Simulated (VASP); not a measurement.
# AcS (P-6m2) in VASP: further runs

The runs below take AcS through single point, relaxation of shape and atoms at fixed volume, with PBEsol.

All numbers are computed with VASP 6.6.1; they aren't measurements. Logs are shortened: lines on timing, memory, paths and dates and some standing lists are left out, and cuts for length are marked.

## (1) The cell of the first run

It takes space group P-6m2 (No. 187, hexagonal). Conventional cell: a = 4.035 Å, b = 4.035 Å, c = 3.931 Å, α = 90.00°, β = 90.00°, γ = 120.00°. Within 4.1 Å of Ac (site symmetry -6m2) lie 6 S at 3.05 Å and 8 Ac at 3.93 to 4.04 Å. S (site symmetry -6m2) has 6 Ac at 3.05 Å and 8 S at 3.93 to 4.04 Å within 4.1 Å.

## (2) Single point, PBEsol

INCAR reads:

```
SYSTEM = AcS
  PREC = Accurate
  ENCUT = 520
  EDIFF = 1E-6
  ISMEAR = 0
  SIGMA = 0.05
  LREAL = .False.
  LASPH = .True.
  NELM = 100
  ALGO = Normal
  ISIF = 2
  LWAVE = .False.
  LCHARG = .False.
  GGA = PS
  NBANDS = 16
```

KPOINTS reads:

```
Automatic mesh
0
Gamma
  10 10 8
  0 0 0
```

POSCAR reads:

```
AcS
1.0
    4.0353335166      0.0000000000      0.0000000000
   -2.0176667583      3.4947013381      0.0000000000
    0.0000000000      0.0000000000      3.9309134651
Ac S
1 1
Direct
    0.0000000000      0.0000000000      0.0000000000
    0.6666666667      0.3333333333      0.5000000000
```

Potentials or basis: VASP PAW PBE potentials, release 64 (Ac, S).

The run is started by

```sh
> cat potpaw_PBE.64/Ac/POTCAR potpaw_PBE.64/S/POTCAR > POTCAR
> mpirun -np 1 vasp_std > vasp.out
```

OUTCAR:

```text
SYSTEM = AcS
   PREC = Accurate
   ENCUT = 520
   EDIFF = 1E-6
   ISMEAR = 0
   LREAL = .False.
   LASPH = .True.
   NELM = 100
   ISIF = 2
   GGA = PS

 ion  position               nearest neighbor table
   1  0.000  0.000  0.000-   2 3.05   2 3.05   2 3.05   2 3.05   2 3.05   2 3.05
   2  0.667  0.333  0.500-   1 3.05   1 3.05   1 3.05   1 3.05   1 3.05   1 3.05

  LATTYP: Found a hexagonal cell.
 ALAT       =     4.0353335166
 C/A-ratio  =     0.9741235635

  Lattice vectors:

 A1 = (   4.0353335166,   0.0000000000,   0.0000000000)
 A2 = (  -2.0176667583,   3.4947013381,   0.0000000000)
 A3 = (   0.0000000000,   0.0000000000,   3.9309134651)

Analysis of symmetry for initial positions (statically):
=====================================================================
 Subroutine PRICEL returns:
 Original cell was already a primitive cell.

 Routine SETGRP: Setting up the symmetry group for a
 hexagonal supercell.

 Subroutine GETGRP returns: Found 12 space group operations
 (whereof 12 operations were pure point group operations)
 out of a pool of 24 trial point group operations.

The static configuration has the point symmetry D_3h.

Analysis of symmetry for dynamics (positions and initial velocities):
=====================================================================
 Subroutine PRICEL returns:
 Original cell was already a primitive cell.

 Routine SETGRP: Setting up the symmetry group for a
 hexagonal supercell.

 Subroutine GETGRP returns: Found 12 space group operations
 (whereof 12 operations were pure point group operations)
 out of a pool of 24 trial point group operations.

The dynamic configuration has the point symmetry D_3h.

 Subroutine INISYM returns: Found 12 space group operations
 (whereof 12 operations are pure point group operations),
 and found     1 'primitive' translations

----------------------------------------------------------------------------------------

                                     Primitive cell

  volume of cell :      55.4349

  direct lattice vectors                    reciprocal lattice vectors
     4.035333517  0.000000000  0.000000000     0.247810992  0.143073743  0.000000000
    -2.017666758  3.494701338  0.000000000     0.000000000  0.286147485  0.000000000
     0.000000000  0.000000000  3.930913465     0.000000000  0.000000000  0.254393796

  length of vectors
     4.035333517  4.035333517  3.930913465     0.286147485  0.286147485  0.254393796

  position of ions in fractional coordinates (direct lattice)
     0.000000000  0.000000000  0.000000000
     0.666666667  0.333333333  0.500000000

  ion indices of the primitive-cell ions
   primitive index   ion index
                 1           1
                 2           2

----------------------------------------------------------------------------------------

 KPOINTS: Automatic mesh

Automatic generation of k-mesh.
 Grid dimensions read from file:
 generate k-points for:   10   10    8

 Generating k-lattice:

  Cartesian coordinates                     Fractional coordinates (reciprocal lattice)
     0.024781099  0.014307374  0.000000000     0.100000000  0.000000000  0.000000000
     0.000000000  0.028614749  0.000000000     0.000000000  0.100000000  0.000000000
     0.000000000  0.000000000  0.031799225     0.000000000  0.000000000  0.125000000

  Length of vectors
     0.028614749  0.028614749  0.031799225

  Shift w.r.t. Gamma in fractional coordinates (k-lattice)
     0.000000000  0.000000000  0.000000000

 Subroutine IBZKPT returns following result:
 ===========================================

 Found     70 irreducible k-points:

 Following reciprocal coordinates:
            Coordinates               Weight
  0.000000  0.000000  0.000000      1.000000
  0.100000 -0.000000  0.000000      6.000000
  0.200000 -0.000000  0.000000      6.000000
  0.300000 -0.000000  0.000000      6.000000
  0.400000 -0.000000  0.000000      6.000000
  0.500000 -0.000000  0.000000      3.000000
[... 16 lines left out ...]
  0.300000  0.100000  0.125000     24.000000
  0.400000  0.100000  0.125000     24.000000
 [... further k-points ...]
   k-points           NKPTS =     70   k-points in BZ     NKDIM =     70   number of bands    NBANDS=     16
   number of dos      NEDOS =    301   number of ions     NIONS =      2
   total plane-waves  NPLWV =  27000
   dimension x,y,z NGX =    30 NGY =   30 NGZ =   30
   dimension x,y,z NGXF=    60 NGYF=   60 NGZF=   60
   ions per type =               1   1
   NGX,Y,Z   is equivalent  to a cutoff of  12.36, 12.36, 12.69 a.u.
   NGXF,Y,Z  is equivalent  to a cutoff of  24.72, 24.72, 25.38 a.u.
 SYSTEM =  AcS
   PREC   = accura    normal or accurate (medium, high low for compatibility)
   ISTART =      0    job   : 0-new  1-cont  2-samecut
   ICHARG =      2    charge: 1-file 2-atom 10-const
   ISPIN  =      1    spin polarized calculation?
   LNONCOLLINEAR =      F non collinear calculations
   LSORBIT =      F    spin-orbit coupling
   LASPH  =      T    aspherical Exc in radial PAW
   ENCUT  =  520.0 eV  38.22 Ry    6.18 a.u.   7.50  7.50  7.31*2*pi/ulx,y,z
   NELM   =    100;   NELMIN=  2; NELMDL= -5     # of ELM steps
   EDIFF  = 0.1E-05   stopping-criterion for ELM
   LREAL  =      F    real-space projection
   EDIFFG = 0.1E-04   stopping-criterion for IOM
   NSW    =      0    number of steps for IOM
   IBRION =     -1    ionic relax: 0-MD 1-quasi-New 2-CG
   NFREE  =      0    steps in history (QN), initial steepest desc. (CG)
   ISIF   =      2    stress and relaxation
   ISYM   =      2    0-nonsym 1-usesym 2-fastsym
   POTIM  = 0.5000    time-step for ionic-motion
   TEBEG  =    0.0;   TEEND  =   0.0 temperature during run
   PSTRESS=    0.0 pullay stress
   NELECT =      17.0000    total number of electrons
   NUPDOWN=      -1.0000    fix difference up-down
   EMIN   =  10.00;   EMAX   =-10.00  energy-range for DOS
[... 5 lines left out ...]
     AMIX     =   0.40;   BMIX     =  1.00
     AMIX_MAG =   1.60;   BMIX_MAG =  1.00
  volume/ion in A,a.u.               =      27.72       187.05
  Fermi-wavevector in a.u.,A,eV,Ry     =   1.103986  2.086231 16.582571  1.218785
  Thomas-Fermi vector in A             =   2.240452
   LORBIT       =      0    0 simple, 1 ext, 2 COOP (PROOUT), +10 PAW based schemes
   GGA     = PS    functional components
   LHFCALC =     F    Hartree Fock is set to
   AEXX    =    0.0000 exact exchange contribution
   IVDW    =     0    specifies the selected vdW correction
   LEPSILON=     F    determine dielectric tensor
   LRPA    =     F    only Hartree local field effects (RPA)
 non-spin polarized calculation
 Gauss-broadening in eV      SIGMA  =   0.05
  energy-cutoff  :      520.00
  volume of cell :       55.43
 maximum number of plane-waves:      1521
 NGX is ok and might be reduce to    30
   NGX = 15   NGY = 15   NGZ = 15

 number of electron      17.0000000 magnetization

 Free energy of the ion-electron system (eV)
  ---------------------------------------------------
  ext. energy  EPLUGINS =         0.00000000
  ---------------------------------------------------
  free energy    TOTEN  =       -12.58902295 eV

  energy without entropy =      -12.58523200  energy(sigma->0) =      -12.58712747

 E-fermi :   7.5702     XC(G=0): -10.2160

 val. band max:        7.5561778715   @ k =   0.4000   0.2000   0.1250
 cond. band min:       7.5708594324   @ k =   0.4000  -0.0000   0.2500
 fundamental gap:      0.0146815609
 Fermi energy:         7.5702218645

 k-point     1 :       0.0000    0.0000    0.0000
  band No.  band energies     occupation
      1     -27.9424      2.00000
      2      -7.5250      2.00000
      3      -7.4036      2.00000
      4      -7.4036      2.00000
      5      -6.2817      2.00000
      6       4.0398      2.00000
[... 8 lines left out ...]
     15      11.5321      0.00000
     16      12.7225      0.00000

 k-point     2 :       0.1000   -0.0000    0.0000
  band No.  band energies     occupation
      1     -27.9366      2.00000
      2      -7.6906      2.00000
      3      -7.5054      2.00000
      4      -7.4306      2.00000
      5      -6.0145      2.00000
      6       3.7303      2.00000
[... 8 lines left out ...]
     15      11.9487      0.00000
     16      12.6940      0.00000

 k-point     3 :       0.2000   -0.0000    0.0000
  band No.  band energies     occupation
      1     -27.9212      2.00000
      2      -8.1872      2.00000
      3      -7.5000      2.00000
      4      -7.4533      2.00000
      5      -5.5681      2.00000
      6       3.1522      2.00000
[... 8 lines left out ...]
     15      12.2505      0.00000
     16      12.8724      0.00000

 k-point     4 :       0.3000   -0.0000    0.0000
  band No.  band energies     occupation
      1     -27.9021      2.00000
      2      -8.6284      2.00000
      3      -7.5834      2.00000
      4      -7.3874      2.00000
      5      -5.1852      2.00000
      6       2.6571      2.00000
[... 8 lines left out ...]
     15      12.4101      0.00000
     16      13.0840      0.00000
[... 324 lines left out ...]
 k-point    22 :       0.2000    0.1000    0.1250
  band No.  band energies     occupation
      1     -27.9026      2.00000
      2      -8.4402      2.00000
      3      -7.6300      2.00000
      4      -7.5695      2.00000
      5      -5.1663      2.00000
      6       2.8702      2.00000
[... 8 lines left out ...]
     15      12.2054      0.00000
     16      12.8980      0.00000

 k-point    23 :       0.3000    0.1000    0.1250
  band No.  band energies     occupation
      1     -27.8854      2.00000
      2      -8.7337      2.00000
      3      -7.6836      2.00000
      4      -7.5402      2.00000
      5      -4.9796      2.00000
      6       2.5398      2.00000
[... 8 lines left out ...]
     15      12.6877      0.00000
     16      13.0004      0.00000

 k-point    24 :       0.4000    0.1000    0.1250
  band No.  band energies     occupation
      1     -27.8747      2.00000
      2      -8.9012      2.00000
      3      -7.7438      2.00000
      4      -7.4848      2.00000
      5      -4.8893      2.00000
      6       2.3579      2.00000
[... 8 lines left out ...]
     15      12.8358      0.00000
     16      12.9768      0.00000

 [... further k-points ...]

------------------------ aborting loop because EDIFF is reached ----------------------------------------

  FORCE on cell =-STRESS in cart. coord.  units (eV):
  Direction    XX          YY          ZZ          XY          YZ          ZX
  --------------------------------------------------------------------------------------
  -------------------------------------------------------------------------------------
  Total        0.0147727      0.0147727      0.0129281      0.0000000      0.0000000      0.0000000
  in kB        0.4269613      0.4269613      0.3736478      0.0000000      0.0000000      0.0000000
  external PRESSURE =       0.4091901 kB  Pullay stress =       0.0000000 kB

 VOLUME and BASIS-vectors are now :
 -----------------------------------------------------------------------------
  energy-cutoff  :      520.00
  volume of cell :       55.43
      direct lattice vectors                 reciprocal lattice vectors
     4.035333517  0.000000000  0.000000000     0.247810992  0.143073743  0.000000000
    -2.017666758  3.494701338  0.000000000     0.000000000  0.286147485  0.000000000
     0.000000000  0.000000000  3.930913465     0.000000000  0.000000000  0.254393796

 POSITION                                       TOTAL-FORCE (eV/Angst)
 -----------------------------------------------------------------------------------
      0.00000      0.00000      0.00000         0.000000      0.000000      0.000000
      2.01767      1.16490      1.96546         0.000000     -0.000000      0.000000
 -----------------------------------------------------------------------------------
    total drift:                               -0.000000      0.000000      0.000000

  FREE ENERGIE OF THE ION-ELECTRON SYSTEM (eV)
  ---------------------------------------------------
  free  energy   TOTEN  =       -12.5890229479 eV

  energy  without entropy=      -12.5852319961  energy(sigma->0) =      -12.58712747
```

Wall time 29 s (1 thread of Intel Xeon 6975P-C (Granite Rapids), shared host); peak memory 0.22 GiB.

Results:

```yaml
Free_energy: -12.5890 eV
Pressure: 0.0 GPa
Band_gap_on_the_k_mesh: zero (an odd number of electrons rules out a gap without spin polarisation)
```

Caveat: the PAW data sets were made with another functional, which shifts forces and pressure a little; spin-orbit coupling is left out, which moves the levels of the heavy elements; an odd number of electrons without spin polarisation forces a metal; a magnetic or distorted state may lie lower.

## (3) Relaxation of shape and atoms at fixed volume, PBEsol

INCAR reads:

```
SYSTEM = AcS
PREC = Accurate ; ENCUT = 600
EDIFF = 1E-6 ; ISMEAR = 0
SIGMA = 0.05 ; LREAL = .False.
LASPH = .True. ; NELM = 100
ALGO = Normal ; ISIF = 4
LWAVE = .False. ; LCHARG = .False.
GGA = PS ; IBRION = 2
NSW = 60 ; EDIFFG = -0.01
```

KPOINTS reads:

```
regular mesh
0
Gamma
  10 10 8
  0 0 0
```

POSCAR reads:

```
AcS
1.0
    4.0459280741      0.0000000000      0.0000000000
   -2.0229640371      3.5038764940      0.0000000000
    0.0000000000      0.0000000000      3.9103536525
Ac S
1 1
Direct
    0.0000000000      0.0000000000      0.0000000000
    0.6666666667      0.3333333333      0.5000000000
```

Potentials or basis: VASP PAW PBE potentials, release 64 (Ac, S).

The run is started by

```sh
> cat potpaw_PBE.64/Ac/POTCAR potpaw_PBE.64/S/POTCAR > POTCAR
> mpirun -np 1 vasp_std > vasp.out
```

OUTCAR:

```text
SYSTEM = AcS
   PREC = Accurate
   ENCUT = 600
   EDIFF = 1E-6
   ISMEAR = 0
   LREAL = .False.
   LASPH = .True.
   NELM = 100
   ISIF = 4
   GGA = PS
   IBRION = 2
   NSW = 60
   EDIFFG = -0.01

 ion  position               nearest neighbor table
   1  0.000  0.000  0.000-   2 3.05   2 3.05   2 3.05   2 3.05   2 3.05   2 3.05
   2  0.667  0.333  0.500-   1 3.05   1 3.05   1 3.05   1 3.05   1 3.05   1 3.05

  LATTYP: Found a hexagonal cell.
 ALAT       =     4.0459280741
 C/A-ratio  =     0.9664911439

  Lattice vectors:

 A1 = (   4.0459280741,   0.0000000000,   0.0000000000)
 A2 = (  -2.0229640371,   3.5038764940,   0.0000000000)
 A3 = (   0.0000000000,   0.0000000000,   3.9103536525)

Analysis of symmetry for initial positions (statically):
[... 269 lines left out ...]
      5      -6.2824      2.00000
      6       4.0343      2.00000
      7       4.0343      2.00000
      8       4.7184      2.00000
      9       5.9890      2.00000
     10       7.6397      0.05653
     11      10.3135      0.00000
     12      10.3135      0.00000
[... 331 lines left out ...]
 k-point    24 :       0.4000    0.1000    0.1250
  band No.  band energies     occupation
      1     -27.8740      2.00000
      2      -8.9009      2.00000
      3      -7.7440      2.00000
      4      -7.4828      2.00000
      5      -4.8884      2.00000
      6       2.3589      2.00000
      7       3.6543      2.00000
      8       4.1548      2.00000
      9       7.0301      2.00000
     10       9.7090      0.00000
     11      10.1960      0.00000
     12      11.0621      0.00000

 [... further k-points ...]

------------------------ aborting loop because EDIFF is reached ----------------------------------------

  FORCE on cell =-STRESS in cart. coord.  units (eV):
  Direction    XX          YY          ZZ          XY          YZ          ZX
  --------------------------------------------------------------------------------------
  -------------------------------------------------------------------------------------
  Total        0.0143932      0.0143932      0.0342366     -0.0000000      0.0000000      0.0000000
  in kB        0.4159923      0.4159923      0.9895042     -0.0000000      0.0000000      0.0000000
  external PRESSURE =       0.6071629 kB  Pullay stress =       0.0000000 kB
[... 17 lines left out ...]
  FREE ENERGIE OF THE ION-ELECTRON SYSTEM (eV)
  ---------------------------------------------------
  free  energy   TOTEN  =       -12.5892922183 eV

  energy  without entropy=      -12.5854980773  energy(sigma->0) =      -12.58739515

 reached required accuracy - stopping structural energy minimisation
```

OSZICAR:

```text
N       E                     dE             d eps       ncg     rms          rms(c)
DAV:   1     0.168532623443E+03    0.16853E+03   -0.72238E+03  1680   0.140E+03
DAV:   2     0.476059251399E+01   -0.16377E+03   -0.15987E+03  2240   0.317E+02
DAV:   3    -0.119402831080E+02   -0.16701E+02   -0.16253E+02  2500   0.104E+02
[... 18 lines left out ...]
DAV:   1    -0.125897302681E+02   -0.54363E-03   -0.24585E-02  2176   0.141E+00    0.986E-02
DAV:   2    -0.125893991919E+02    0.33108E-03   -0.92785E-04  2268   0.291E-01    0.505E-02
DAV:   3    -0.125892916253E+02    0.10757E-03   -0.43721E-04  2716   0.172E-01    0.166E-02
DAV:   4    -0.125892920283E+02   -0.40296E-06   -0.14725E-05  2052   0.292E-02    0.974E-03
DAV:   5    -0.125892922183E+02   -0.19002E-06   -0.12711E-06  1556   0.110E-02
   3 F= -.12589292E+02 E0= -.12587395E+02  d E =-.366171E-03
```

It took 38 s on 1 thread of Intel Xeon 6975P-C (Granite Rapids), shared host; peak memory 0.24 GiB.

What came out:

- Free energy: -12.5893 eV
- Energy gained by relaxing: 0.2 meV/atom
- Ionic steps: 3
- Pressure after relaxing: 0.1 GPa
- Band gap on the k mesh: zero (an odd number of electrons rules out a gap without spin polarisation)

The path:
```
step  energy change (eV)  largest force (eV/Å)  pressure (GPa)  volume (Å³)
   1              0.0000                0.0000            0.13        55.43
   2             -0.0003                0.0000            0.09        55.43
   3             -0.0004                0.0000            0.06        55.43
```

Final structure:
```cif
data_structure
_symmetry_space_group_name_H-M 'P 1'
_symmetry_Int_Tables_number 1
_cell_length_a 4.0371
_cell_length_b 4.0371
_cell_length_c 3.9275
_cell_angle_alpha 90.000
_cell_angle_beta 90.000
_cell_angle_gamma 120.000
_cell_volume 55.43
loop_
_atom_site_label
_atom_site_type_symbol
_atom_site_fract_x
_atom_site_fract_y
_atom_site_fract_z
_atom_site_occupancy
Ac1 Ac 0.00000 0.00000 0.00000 1
S1 S 0.66667 0.33333 0.50000 1
```

Caveat: the PAW data sets were made with another functional, which shifts forces and pressure a little; spin-orbit coupling is left out, which moves the levels of the heavy elements; an odd number of electrons without spin polarisation forces a metal; a magnetic or distorted state may lie lower.
